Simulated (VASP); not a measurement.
# Mg3C5 in VASP: single point with PBE

Aim: the single point of Mg3C5 with PBE.

Program: VASP 6.6.1. These are calculated values, not measurements. Logs are shortened: lines on timing, memory, paths and dates and some standing lists are left out, and cuts for length are marked.

## (1) The cell of the first run

The cell holds a slab with vacuum, 16 atoms: a = 3.370 Å, b = 3.370 Å, c = 34.500 Å, α = 90.00°, β = 90.00°, γ = 88.43°.

## (2) Single point, PBE

Input file INCAR:

```
  ALGO = Normal
  DIPOL = 0.5 0.5 0.500
  EDIFF = 1E-6
  ENCUT = 520
  GGA = PE
  GGA_COMPAT = F
  IDIPOL = 3
  ISIF = 2
  ISMEAR = 0
  LASPH = T
  LCHARG = T
  LDIPOL = T
  LELF = T
  LREAL = F
  LVACPOTAV = T
  LVHAR = T
  LWAVE = F
  NBANDS = 40
  NELM = 120
  NELMDL = -8
  PREC = Accurate
  SIGMA = 0.1
```

Input file KPOINTS:

```
k-points
0
Gamma
  8 8 1
```

Input file POSCAR:

```
Mg3C5
1.0
    3.3700356489      0.0000000000      0.0000000000
    0.0926222400      3.3687625911      0.0000000000
    0.0000000000      0.0000000000     34.4998400158
C Mg
10 6
Direct
    0.6269995900      0.6269995900      0.2898564166
    0.4864783900      0.4864783900      0.3232692425
    0.0215199600      0.0215199600      0.3965393129
    0.8809987600      0.8809987600      0.4299521389
    0.7404775600      0.7404775600      0.4633649648
    0.2746641413      0.2746641413      0.5374955788
    0.1319972215      0.1319972215      0.5707487233
    0.9933495441      0.9933495441      0.6040362657
    0.5111527564      0.5111527564      0.6732641347
    0.3638898317      0.3638898317      0.7033190460
    0.0116199400      0.0116199400      0.3317310249
    0.4963784100      0.4963784100      0.3880775305
    0.2656191100      0.2656191100      0.4718267472
    0.7500488988      0.7500488988      0.5279093738
    0.5239414065      0.5239414065      0.6097857068
   -0.0332858098     -0.0332858098      0.6749257934
```

Potentials or basis: VASP PAW PBE potentials, release 64 (C, Mg).

The run is started by

```bash
$ cat potpaw_PBE.64/C/POTCAR potpaw_PBE.64/Mg/POTCAR > POTCAR
$ mpirun -np 1 vasp_std > vasp.out
```

OUTCAR:

```text
EDIFF = 1E-6
   ENCUT = 520
   GGA = PE
   ISIF = 2
   ISMEAR = 0
   LASPH = T
   LREAL = F
   NELM = 120
   NELMDL = -8
   PREC = Accurate

 ion  position               nearest neighbor table
   1  0.627  0.627  0.290-   2 1.34  11 2.35  11 2.81  11 2.81
   2  0.486  0.486  0.323-   1 1.34  12 2.24  11 2.31  11 2.37  11 2.37  11 2.55
   3  0.022  0.022  0.397-   4 1.34  11 2.24  12 2.31  12 2.37  12 2.37  12 2.55  13 2.85
   4  0.881  0.881  0.430-   5 1.34   3 1.34  13 2.35  12 2.35  13 2.81  13 2.81  12 2.81  12 2.81

   5  0.740  0.740  0.463-   4 1.34  14 2.23  13 2.31  13 2.37  13 2.37  13 2.55  12 2.85
   6  0.275  0.275  0.537-   7 1.34  13 2.27  14 2.32  14 2.38  14 2.38  14 2.56  15 2.77
   7  0.132  0.132  0.571-   8 1.33   6 1.34  15 2.32  14 2.36  15 2.76  15 2.76  14 2.83  14 2.83

   8  0.993  0.993  0.604-   7 1.33  15 2.28  15 2.36  15 2.36  16 2.45  15 2.57
   9  0.511  0.511  0.673-  10 1.26  15 2.19  16 2.20  16 2.36  16 2.36  16 2.63
  10  0.364  0.364  0.703-   9 1.26  16 2.15  16 2.59  16 2.59
  11  0.012  0.012  0.332-   3 2.24   2 2.31   1 2.35   2 2.37   2 2.37   2 2.55   1 2.81   1 2.81
                            12 3.04  12 3.05  12 3.05  12 3.16
  12  0.496  0.496  0.388-   2 2.24   3 2.31   4 2.35   3 2.37   3 2.37   3 2.55   4 2.81   4 2.81
                             5 2.85  11 3.04  11 3.05  11 3.05  13 3.10  11 3.16
  13  0.266  0.266  0.472-   6 2.27   5 2.31   4 2.35   5 2.37   5 2.37   5 2.55   4 2.81   4 2.81
                             3 2.85  14 3.04  14 3.04  14 3.04  12 3.10  14 3.15
  14  0.750  0.750  0.528-   5 2.23   6 2.32   7 2.36   6 2.38   6 2.38   6 2.56   7 2.83   7 2.83
                            15 3.03  13 3.04  13 3.04  13 3.04  13 3.15
  15  0.524  0.524  0.610-   9 2.19   8 2.28   7 2.32   8 2.36   8 2.36   8 2.57   7 2.76   7 2.76
                             6 2.77  14 3.03  16 3.10  16 3.26  16 3.26  16 3.51
  16  0.967  0.967  0.675-  10 2.15   9 2.20   9 2.36   9 2.36   8 2.45  10 2.59  10 2.59   9 2.63
                            15 3.10  15 3.26  15 3.26  15 3.51

  LATTYP: Found a base centered orthorhombic cell.
 ALAT       =     4.7000000051
 B/A-ratio  =     1.0278723404
 C/A-ratio  =     7.3403914847

  Lattice vectors:

 A1 = (  -0.0926222400,  -3.3687625911,   0.0000000000)
 A2 = (   3.3700356489,   0.0000000000,   0.0000000000)
 A3 = (   0.0000000000,   0.0000000000,  34.4998400158)

Analysis of symmetry for initial positions (statically):
=====================================================================
 Subroutine PRICEL returns:
 Original cell was already a primitive cell.

 Routine SETGRP: Setting up the symmetry group for a
 base centered orthorhombic supercell.

 Subroutine GETGRP returns: Found  2 space group operations
 (whereof  2 operations were pure point group operations)
 out of a pool of  8 trial point group operations.

The static configuration has the point symmetry C_1h.

Analysis of symmetry for dynamics (positions and initial velocities):
=====================================================================
 Subroutine PRICEL returns:
 Original cell was already a primitive cell.

 Routine SETGRP: Setting up the symmetry group for a
 base centered orthorhombic supercell.

 Subroutine GETGRP returns: Found  2 space group operations
 (whereof  2 operations were pure point group operations)
 out of a pool of  8 trial point group operations.

The dynamic configuration has the point symmetry C_1h.

 Subroutine INISYM returns: Found  2 space group operations
 (whereof  2 operations are pure point group operations),
 and found     1 'primitive' translations

----------------------------------------------------------------------------------------

                                     Primitive cell

  volume of cell :     391.6715

  direct lattice vectors                    reciprocal lattice vectors
     3.370035649  0.000000000  0.000000000     0.296732766 -0.008158501  0.000000000
     0.092622240  3.368762591  0.000000000     0.000000000  0.296844902  0.000000000
     0.000000000  0.000000000 34.499840016     0.000000000  0.000000000  0.028985642

  length of vectors
     3.370035649  3.370035649 34.499840016     0.296844902  0.296844902  0.028985642

  position of ions in fractional coordinates (direct lattice)
     0.626999590  0.626999590  0.289856417
     0.486478390  0.486478390  0.323269242
     0.021519960  0.021519960  0.396539313
     0.880998760  0.880998760  0.429952139
     0.740477560  0.740477560  0.463364965
     0.274664141  0.274664141  0.537495579
[... 8 lines left out ...]
     0.523941407  0.523941407  0.609785707
     0.966714190  0.966714190  0.674925793

  ion indices of the primitive-cell ions
   primitive index   ion index
                 1           1
                 2           2
                 3           3
                 4           4
                 5           5
                 6           6
[... 8 lines left out ...]
                15          15
                16          16

----------------------------------------------------------------------------------------

 KPOINTS: k-points

Automatic generation of k-mesh.
 Grid dimensions read from file:
 generate k-points for:    8    8    1

 Generating k-lattice:

  Cartesian coordinates                     Fractional coordinates (reciprocal lattice)
     0.037091596 -0.001019813  0.000000000     0.125000000  0.000000000  0.000000000
     0.000000000  0.037105613  0.000000000     0.000000000  0.125000000  0.000000000
     0.000000000  0.000000000  0.028985642     0.000000000  0.000000000  1.000000000

  Length of vectors
     0.037105613  0.037105613  0.028985642

  Shift w.r.t. Gamma in fractional coordinates (k-lattice)
     0.000000000  0.000000000  0.000000000

 Subroutine IBZKPT returns following result:
 ===========================================

 Found     21 irreducible k-points:

 Following reciprocal coordinates:
            Coordinates               Weight
  0.000000  0.000000  0.000000      1.000000
  0.125000  0.000000  0.000000      4.000000
  0.250000  0.000000  0.000000      4.000000
  0.375000 -0.000000  0.000000      4.000000
  0.500000  0.000000  0.000000      2.000000
  0.125000  0.125000  0.000000      2.000000
[... 13 lines left out ...]
 -0.375000  0.375000  0.000000      2.000000
  0.500000  0.500000  0.000000      1.000000
   k-points           NKPTS =     21   k-points in BZ     NKDIM =     21   number of bands    NBANDS=     40
   number of dos      NEDOS =    301   number of ions     NIONS =     16
   total plane-waves  NPLWV = 211680
   dimension x,y,z NGX =    28 NGY =   28 NGZ =  270
   dimension x,y,z NGXF=    56 NGYF=   56 NGZF=  540
   ions per type =              10   6
   NGX,Y,Z   is equivalent  to a cutoff of  13.81, 13.81, 13.01 a.u.
   NGXF,Y,Z  is equivalent  to a cutoff of  27.63, 27.63, 26.02 a.u.
 SYSTEM =  unknown system
   PREC   = accura    normal or accurate (medium, high low for compatibility)
   ISTART =      0    job   : 0-new  1-cont  2-samecut
   ICHARG =      2    charge: 1-file 2-atom 10-const
   ISPIN  =      1    spin polarized calculation?
   LNONCOLLINEAR =      F non collinear calculations
   LSORBIT =      F    spin-orbit coupling
   LASPH  =      T    aspherical Exc in radial PAW
   ENCUT  =  520.0 eV  38.22 Ry    6.18 a.u.   6.27  6.27 64.15*2*pi/ulx,y,z
   NELM   =    120;   NELMIN=  2; NELMDL= -8     # of ELM steps
   EDIFF  = 0.1E-05   stopping-criterion for ELM
   LREAL  =      F    real-space projection
[... 7 lines left out ...]
   TEBEG  =    0.0;   TEEND  =   0.0 temperature during run
   PSTRESS=    0.0 pullay stress
   NELECT =      52.0000    total number of electrons
   NUPDOWN=      -1.0000    fix difference up-down
   EMIN   =  10.00;   EMAX   =-10.00  energy-range for DOS
   EFERMI =   0.00;   METHOD = LEGACY
   ISMEAR =     0;   SIGMA  =   0.10  broadening in eV -4-tet -1-fermi 0-gaus
   EFERMI_NEDOS =   21; number of points for ismear=-14 and -15
   IALGO  =     38    algorithm
   IMIX   =      4    mixing-type and parameters
     AMIX     =   0.40;   BMIX     =  1.00
     AMIX_MAG =   1.60;   BMIX_MAG =  1.00
  volume/ion in A,a.u.               =      24.48       165.20
  Fermi-wavevector in a.u.,A,eV,Ry     =   0.835158  1.578220  9.489911  0.697489
  Thomas-Fermi vector in A             =   1.948670
   LORBIT       =      0    0 simple, 1 ext, 2 COOP (PROOUT), +10 PAW based schemes
   GGA     = PE    functional components
   LHFCALC =     F    Hartree Fock is set to
   AEXX    =    0.0000 exact exchange contribution
   IVDW    =     0    specifies the selected vdW correction
   LEPSILON=     F    determine dielectric tensor
   LRPA    =     F    only Hartree local field effects (RPA)
 non-spin polarized calculation
 Gauss-broadening in eV      SIGMA  =   0.10
  energy-cutoff  :      520.00
  volume of cell :      391.67
 maximum number of plane-waves:     10606
 NGX is ok and might be reduce to    28

 number of electron      52.0000001 magnetization

 dipolmoment           0.000000      0.000000     -0.101700 electrons x Angstroem

 Free energy of the ion-electron system (eV)
  ---------------------------------------------------
  ext. energy  EPLUGINS =         0.00000000
  ---------------------------------------------------
  free energy    TOTEN  =       -94.42297497 eV

  energy without entropy =      -94.42297497  energy(sigma->0) =      -94.42297497

 E-fermi :  -1.5389     XC(G=0):  -5.0962

 val. band max:       -2.0159795419   @ k =   0.0000   0.0000   0.0000
 cond. band min:      -0.1579041689   @ k =   0.5000   0.5000   0.0000
 fundamental gap:      1.8580753730
 Fermi energy:        -1.5388999667

 k-point     1 :       0.0000    0.0000    0.0000
  band No.  band energies     occupation
      1     -17.8370      2.00000
      2     -17.7392      2.00000
      3     -16.6910      2.00000
      4     -15.2397      2.00000
      5     -14.2797      2.00000
      6     -14.0028      2.00000
[... 30 lines left out ...]
     37       3.8937      0.00000
     38       4.3452      0.00000
[... 818 lines left out ...]
     37       3.7470      0.00000
     38       3.9745      0.00000
 [bands above 38 left out]

------------------------ aborting loop because EDIFF is reached ----------------------------------------

  FORCE on cell =-STRESS in cart. coord.  units (eV):
  Direction    XX          YY          ZZ          XY          YZ          ZX
  --------------------------------------------------------------------------------------
  -------------------------------------------------------------------------------------
  Total        2.2396257      2.2215111     -4.5444721      0.3294219      1.2051757      1.2387245
  in kB        9.1614462      9.0873466    -18.5896857      1.3475381      4.9299096      5.0671450
  external PRESSURE =      -0.1136310 kB  Pullay stress =       0.0000000 kB

 VOLUME and BASIS-vectors are now :
 -----------------------------------------------------------------------------
  energy-cutoff  :      520.00
  volume of cell :      391.67
      direct lattice vectors                 reciprocal lattice vectors
     3.370035649  0.000000000  0.000000000     0.296732766 -0.008158501  0.000000000
     0.092622240  3.368762591  0.000000000     0.000000000  0.296844902  0.000000000
     0.000000000  0.000000000 34.499840016     0.000000000  0.000000000  0.028985642

 POSITION                                       TOTAL-FORCE (eV/Angst)
 -----------------------------------------------------------------------------------
      2.17109      2.11221     10.00000        -1.277766     -1.243117      3.523551
      1.68451      1.63883     11.15274         1.364890      1.327879     -2.223556
      0.07452      0.07250     13.68054        -0.181111     -0.176200      0.368528
      3.05060      2.96788     14.83328        -0.042059     -0.040918      0.019123
      2.56402      2.49449     15.98602         0.138795      0.135031     -0.407166
      0.95107      0.92528     18.54351         0.018489      0.017988     -0.030838
[... 8 lines left out ...]
      1.81423      1.76503     21.03751        -0.010402     -0.010120      0.001994
      3.34740      3.25663     23.28483        -0.028487     -0.027714     -0.038487
 -----------------------------------------------------------------------------------
    total drift:                                0.000169      0.000165      0.000302

  FREE ENERGIE OF THE ION-ELECTRON SYSTEM (eV)
  ---------------------------------------------------
  free  energy   TOTEN  =       -94.4229749721 eV

  energy  without entropy=      -94.4229749721  energy(sigma->0) =      -94.42297497

 vacuum level on the upper side and lower side of the slab         4.264         5.886
```

Run time: 15 min. Hardware: 1 thread of Intel Xeon (Emerald Rapids), shared host; peak memory 0.62 GiB.

What came out:

```yaml
Free_energy: -94.4230 eV
Largest_force: 3.949 eV/Å
Band_gap_on_the_k_mesh: 1.86 eV (least direct gap 2.26 eV)
```

Forces on the atoms (eV/Å):
```
C   -1.278 -1.243  3.524
C    1.365  1.328 -2.224
C   -0.181 -0.176  0.369
C   -0.042 -0.041  0.019
C    0.139  0.135 -0.407
C    0.018  0.018 -0.031
C    0.008  0.007 -0.011
C   -0.012 -0.012  0.058
C    0.078  0.076 -0.122
C   -0.061 -0.059  0.129
Mg   0.061  0.060 -1.454
Mg  -0.069 -0.067 -0.002
Mg   0.012  0.012  0.196
Mg   0.001  0.001 -0.006
Mg  -0.010 -0.010  0.002
Mg  -0.028 -0.028 -0.038
```

Levels at points of the mesh, in eV from the valence-band top:
```csv
k point,band 22,band 23,band 24,band 25,band 26,band 27,band 28,band 29,band 30,band 31
"(0.00, 0.00, 0.00)",-1.07,-1.03,-0.86,-0.36,0.00,2.62,3.03,3.06,3.24,3.48
"(0.50, 0.00, 0.00)",-1.39,-0.79,-0.64,-0.16,-0.03,2.38,2.75,3.06,3.28,3.75
"(0.50, 0.50, 0.00)",-2.10,-1.92,-1.45,-1.44,-0.40,1.86,2.06,2.15,2.39,2.79
```
